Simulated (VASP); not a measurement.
HfN: single point with LDA

The system is HfN.

```
Hf N
1.0
     0.00000    2.30140    2.45482
     2.60825    0.00000    2.45482
     2.60825    2.30140    0.00000
Hf N
1 1
Cartesian
  0.0000 0.0000 0.0000
  3.9124 3.4521 3.6822
```

This cell differs from its parent crystal: strain +0.0625 x Voigt [1, -1, 0, 0, 0, 0].

```yaml
Program: VASP 6.6.1
Task: single point
Functional: LDA
Potentials_or_basis: VASP PAW LDA potentials, release 64 (Hf_pv, N)
Cutoff: 520 eV
k_mesh: 16 × 16 × 16
Occupations: gaussian, width 0.15 eV
Spin: no spin polarisation
```

```yaml
Pressure: -9.9 GPa
Band_gap_on_the_k_mesh: zero (an odd number of electrons rules out a gap without spin polarisation)
```

Stress tensor (GPa, compression positive):
```
-19.89   0.00   0.00
  0.00  -1.37   0.00
  0.00   0.00  -8.39
```

Levels at points of the mesh, in eV from the Fermi level:
| k point | band 5 | band 6 | band 7 | band 8 | band 9 | band 10 | band 11 | band 12 |
| --- | --- | --- | --- | --- | --- | --- | --- | --- |
| (0.00, 0.00, 0.00) | -5.58 | -5.38 | -5.24 | -0.72 | 1.46 | 2.74 | 5.47 | 6.49 |
| (0.50, 0.00, 0.00) | -5.72 | -5.14 | -4.57 | 1.40 | 2.54 | 2.84 | 3.93 | 5.23 |
| (0.50, 0.50, 0.00) | -6.95 | -3.85 | -3.43 | -1.10 | 1.59 | 4.33 | 4.54 | 4.79 |
| (0.50, 0.00, 0.50) | -6.79 | -3.86 | -3.67 | -0.68 | 1.99 | 4.06 | 4.46 | 4.73 |
| (0.00, 0.50, 0.50) | -7.07 | -3.50 | -3.30 | -1.48 | 1.76 | 4.04 | 4.51 | 4.53 |

Run time: 5.4 min on 1 thread of Intel(R) Xeon(R) Platinum 8375C CPU @ 2.90GHz (Ice Lake), on a shared host, peak memory 0.37 GiB.

Caveat: the cell differs from its parent crystal (strain +0.0625 x Voigt [1, -1, 0, 0, 0, 0]); the stress differs along the axes, from -20 to -1 GPa; spin-orbit coupling is left out, which moves the levels of the heavy elements; an odd number of electrons without spin polarisation forces a metal; a magnetic or distorted state may lie lower.
